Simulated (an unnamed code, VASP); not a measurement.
# One calculation of Ti3BiO3, two programs

Contents of INCAR:

```
SYSTEM = Ti3BiO3
ALGO = Normal
EDIFF = 1E-7
EDIFFG = -0.08
ENCUT = 600
GGA = PE
IBRION = 2
ISIF = 3
ISMEAR = 0
ISPIN = 2
LASPH = .TRUE.
LCHARG = .FALSE.
LMAXMIX = 4
LORBIT = 11
LREAL = .FALSE.
LWAVE = .FALSE.
MAGMOM = 1 1 1 0 0 0 0
NELM = 150
NSW = 36
PREC = Accurate
SIGMA = 0.15
```

KPOINTS

```
k-points
0
G
  2 2 4
  0 0 0
```

The input POSCAR:

```
Ti3BiO3
1.0
    6.3000000000      0.0000000000      0.0000000000
   -3.1500000000      5.4559600400      0.0000000000
    0.0000000000      0.0000000000      2.8000000000
Ti Bi O
3 1 3
Direct
    0.6000000000      0.8000000000      0.5000000000
    0.2000000000      0.8000000000      0.5000000000
    0.2000000000      0.4000000000      0.5000000000
    0.0000000000      0.0000000000      0.0000000000
    0.5000000000      0.0000000000      0.0000000000
    0.0000000000      0.5000000000      0.0000000000
    0.5000000000      0.5000000000      0.0000000000
```

Input for the unnamed code:

```yaml
crystal:
  lattice:
    - [6.3, 0.0, 0.0]
    - [-3.15, 5.45596004, 0.0]
    - [0.0, 0.0, 2.8]
  atoms:
    - { symbol: Ti, position: [0.6, 0.8, 0.5], spin: 1.0 }
    - { symbol: Ti, position: [0.2, 0.8, 0.5], spin: 1.0 }
    - { symbol: Ti, position: [0.2, 0.4, 0.5], spin: 1.0 }
    - { symbol: Bi, position: [0.0, 0.0, 0.0] }
    - { symbol: O, position: [0.5, 0.0, 0.0] }
    - { symbol: O, position: [0.0, 0.5, 0.0] }
    - { symbol: O, position: [0.5, 0.5, 0.0] }
basis:
  ecutwfc: 420
kpoints:
  mp_grid: { grid: [2, 2, 4] }
hamiltonian:
  xc: pbe
scf:
  occupations: { method: gaussian, width: 0.15 }
  lower_state_search: "off"
output:
  forces: true
  stress: true
  eigenvalues: true
  populations: true
magnetization:
  spin_polarized: true
relax:
  adjacent_minimum: "off"
  f_tol: 0.08
  max_steps: 16
  cell: { stress_tol: 0.8 }
```

Alike in both runs: task relaxation of cell and atoms; functional PBE; k mesh 2 × 2 × 4; occupations gaussian, width 0.15 eV; collinear spin.

|  | VASP | unnamed code |
| --- | --- | --- |
| version | VASP 6.6.1 | unnamed code |
| potentials or method | VASP PAW PBE potentials, release 64 (Ti_sv, Bi_d, O), cutoff 600 eV | scalar-relativistic, plane waves, PAW |
| valence electrons in the cell | 69 | 69 |

The unnamed code gave:

- gap on the k mesh at the Fermi level, each at its own relaxed structure (eV): none
- net moment per atom (μB): 0.00
- relaxed volume (Å³/atom): 18.07
- relaxed cell length with the largest relative difference (Å): 2.869

**Question.** Estimate VASP's values.

**Answer.** gap on the k mesh at the Fermi level, each at its own relaxed structure (eV): none; net moment per atom (μB): 0.00; relaxed volume (Å³/atom): 18.19; relaxed cell length with the largest relative difference (Å): 2.879.

A gap of «none» marks a metal or a gap that the smearing closes. The unnamed code's warnings: seeded moment not kept.

The k mesh is coarse, so the values compare programs but aren't converged. Neither program's run includes spin-orbit coupling. Noted on VASP's run: the volume moved by over 15 %.

Time and hardware:

|  | unnamed code | VASP |
| --- | --- | --- |
| wall time | 40 s | not given |
| run on | 1 thread | 1 core |
| processor | Intel Xeon 6975P-C (Granite Rapids) | AMD EPYC 9R45 (Zen 5) |
| launch command | `dft run input.yaml --threads 1 --pin off --max-ram 2560MiB --backend cpu --events-out ev --progress --plain --runs-dir out` | `mpirun -np 1 vasp_std > vasp.out` |

Each time is that of a single run on a host shared with other jobs, which can slow it. The unnamed code's time covers its whole relaxation, of 9 steps. The unnamed code was a development build. These times show the scale of the cost.
